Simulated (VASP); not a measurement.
A run of VASP 6.6.1 is set up as follows.

INCAR

```
SYSTEM = Dy3GaS2
  PREC = Accurate
  ENCUT = 500
  EDIFF = 1E-7
  ISMEAR = 0
  SIGMA = 0.2
  LREAL = .FALSE.
  LASPH = .TRUE.
  NELM = 200
  ALGO = Normal
  ISIF = 3
  LWAVE = .FALSE.
  LCHARG = .FALSE.
  GGA = PE
  IBRION = 2
  NSW = 36
  EDIFFG = -0.08
  GGA_COMPAT = .FALSE.
  NELMIN = 4
  LMAXMIX = 6
```

File KPOINTS:

```
Automatic mesh
0
G
  4 4 2
  0 0 0
```

The input POSCAR:

```
Dy3GaS2
1.0
    4.6734551100      0.0000000000      0.0000000000
   -2.3367275500      4.0473308500      0.0000000000
    0.0000000000      0.0000000000      8.6537316300
Dy Ga S
3 1 2
Direct
    0.3333333300      0.6666666700      0.6437581100
    0.3333333300      0.6666666700      0.3562418900
    0.3333333300      0.6666666700      0.0000000000
    0.6666666700      0.3333333300      0.5000000000
    0.0000000000      0.0000000000      0.8758221500
    0.0000000000      0.0000000000      0.1241778500
```

Potentials or basis: VASP PAW PBE potentials, release 64 (Dy_3, Ga_d, S), 4f in core.

Command:

```sh
$ cat potpaw_PBE.64/Dy_3/POTCAR potpaw_PBE.64/Ga_d/POTCAR potpaw_PBE.64/S/POTCAR > POTCAR
$ mpirun -np 1 vasp_std > vasp.out
```

(1) What does it give for the relaxed cell?

(2) What does it give for the relaxed volume?

(3) Estimate the band gap on the k mesh.

## Answers

(1) a = 3.807 Å, b = 3.807 Å, c = 11.064 Å, α = 90.00°, β = 90.00°, γ = 120.00°.

(2) 23.15 Å³/atom.

(3) zero (bands 26 and 27 overlap by 0.79 eV).

Caveat: the k points lie up to 0.48 Å⁻¹ apart in the final cell, too coarse for converged energies and pressures of a metal; the volume moved by over 15 % at a fixed basis, so the end points are rough; spin-orbit coupling is left out, which moves the levels of the heavy elements; the 4f electrons are frozen in the core, so they carry no moment and show no levels; the run has no spin polarisation.

The PBE cell relaxation behind this (6 atoms in its input) took 7.7 min of wall time on one MPI rank of Intel Xeon Platinum 8488C (Sapphire Rapids). The host was shared with other jobs, which can slow a run.
